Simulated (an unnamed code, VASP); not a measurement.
# Two plane-wave programs on Zn5BiO

INCAR

```
ALGO = Normal
EDIFF = 1E-7
EDIFFG = -0.08
ENCUT = 600
GGA = PE
IBRION = 2
ISIF = 3
ISMEAR = 0
LASPH = T
LCHARG = F
LREAL = F
LWAVE = F
NELM = 60
NSW = 36
PREC = Accurate
SIGMA = 0.2
```

File KPOINTS:

```
k-points
0
Gamma
  4 4 4
```

Contents of POSCAR:

```
Zn5BiO
1.0
    0.0000000000      3.7800000000      3.7800000000
    3.7800000000      0.0000000000      3.7800000000
    3.7800000000      3.7800000000      0.0000000000
Zn Bi O
5 1 1
Direct
    0.6400000000      0.6400000000      0.6400000000
    0.0800000000      0.6400000000      0.6400000000
    0.6400000000      0.0800000000      0.6400000000
    0.6400000000      0.6400000000      0.0800000000
    0.2500000000      0.2500000000      0.2500000000
    0.0000000000      0.0000000000      0.0000000000
    0.5000000000      0.5000000000      0.5000000000
```

Input for the unnamed code:

```yaml
crystal:
  lattice:
    - [0.0, 3.78, 3.78]
    - [3.78, 0.0, 3.78]
    - [3.78, 3.78, 0.0]
  atoms:
    - { symbol: Zn, position: [0.64, 0.64, 0.64] }
    - { symbol: Zn, position: [0.08, 0.64, 0.64] }
    - { symbol: Zn, position: [0.64, 0.08, 0.64] }
    - { symbol: Zn, position: [0.64, 0.64, 0.08] }
    - { symbol: Zn, position: [0.25, 0.25, 0.25] }
    - { symbol: Bi, position: [0.0, 0.0, 0.0] }
    - { symbol: O, position: [0.5, 0.5, 0.5] }
basis:
  ecutwfc: 420
kpoints:
  mp_grid: { grid: [4, 4, 4] }
hamiltonian:
  xc: pbe
scf:
  occupations: { method: gaussian, width: 0.2 }
  lower_state_search: "off"
output:
  forces: true
  stress: true
  eigenvalues: true
relax:
  adjacent_minimum: "off"
  f_tol: 0.08
  max_steps: 16
  cell: { stress_tol: 0.8 }
```

Alike in both runs: task relaxation of cell and atoms; functional PBE; k mesh 4 × 4 × 4; occupations gaussian, width 0.2 eV; no spin polarisation.

|  | VASP | unnamed code |
| --- | --- | --- |
| version | VASP 6.6.1 | unnamed code |
| potentials or method | VASP PAW PBE potentials, release 64 (Zn, Bi_d, O), cutoff 600 eV | scalar-relativistic, plane waves, PAW |
| valence electrons in the cell | 81 | 81 |

The unnamed code gave:

| Quantity | Value |
| --- | --- |
| gap on the k mesh at the Fermi level, each at its own relaxed structure (eV) | none |
| relaxed volume (Å³/atom) | 19.14 |
| relaxed cell length with the largest relative difference (Å) | 5.744 |

What did VASP give for the same quantities?

gap on the k mesh at the Fermi level, each at its own relaxed structure (eV): none; relaxed volume (Å³/atom): 19.24; relaxed cell length with the largest relative difference (Å): 5.754.

A gap of «none» marks a metal or a gap that the smearing closes.

Neither program's run includes spin-orbit coupling. Noted on VASP's run: the volume moved by over 15 %.

Run times:

|  | unnamed code | VASP |
| --- | --- | --- |
| wall time | 20 s | not given |
| run on | 1 thread | 1 core |
| processor | Intel Xeon 6975P-C (Granite Rapids) | AMD EPYC 7R13 |
| launch command | `dft run input.yaml --threads 1 --pin off --max-ram 2560MiB --backend cpu --events-out ev --progress --plain --runs-dir out` | `mpirun -np 1 vasp_std > vasp.out` |

Each run was timed once on a host shared with other jobs, which can slow it. The unnamed code's time covers its whole relaxation, of 8 steps. The unnamed code was a development build.
